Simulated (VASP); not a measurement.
NbN:

```
Nb N
1.0
     0.00000    2.19100    2.19100
     2.19100    0.00000    2.19100
     2.19100    2.19100    0.00000
Nb N
1 1
Direct
  0.50000 0.50000 0.50000
  0.00000 0.00000 0.00000
```

Base run:

```yaml
Program: VASP 6.6.1
Functional: PBE
Potentials_or_basis: VASP PAW PBE potentials, release 64 (Nb_sv, N)
Cutoff: 600 eV
k_mesh: 7 × 7 × 7
Occupations: fermi-dirac, width 0.02 eV
Spin: collinear spin
Starting_moments: "[0.39, 0.0] μB"
Fixed_moment: 0.39 μB
```

Its results: pressure 8.9 GPa; site moments Nb +0.28; N +0.02 μB.

Problem. After a change of settings the same cell gave: pressure 14.7 GPa; site moments Nb +0.71; N +0.09 μB. Which change was it?
A. fixed moment from 0.39 μB to 0.65 μB; moments at the start from [0.39, 0.0] to [0.65, 0.0]
B. fixed moment from 0.39 μB to 1.04 μB; moments at the start from [0.39, 0.0] to [1.04, 0.0]
C. fixed moment from 0.39 μB to 0.91 μB; moments at the start from [0.39, 0.0] to [0.91, 0.0]
D. fixed moment from 0.39 μB to none; moments at the start from [0.39, 0.0] to [1.0, 0.0]

Solution. B.

Caveats: the cell stands under pressure; the total moment is fixed, so each spin has its own Fermi level and the state may be an excited one.

Time and hardware: 10 timed runs behind this (PBE single point; inputs of 2 atoms) took 17 to 24 s of wall time each (median 18 s), on one MPI rank of Intel Xeon Platinum 8488C (Sapphire Rapids). Launch command: `mpirun -np 1 vasp_std > vasp.out`. The hosts were shared with other jobs.
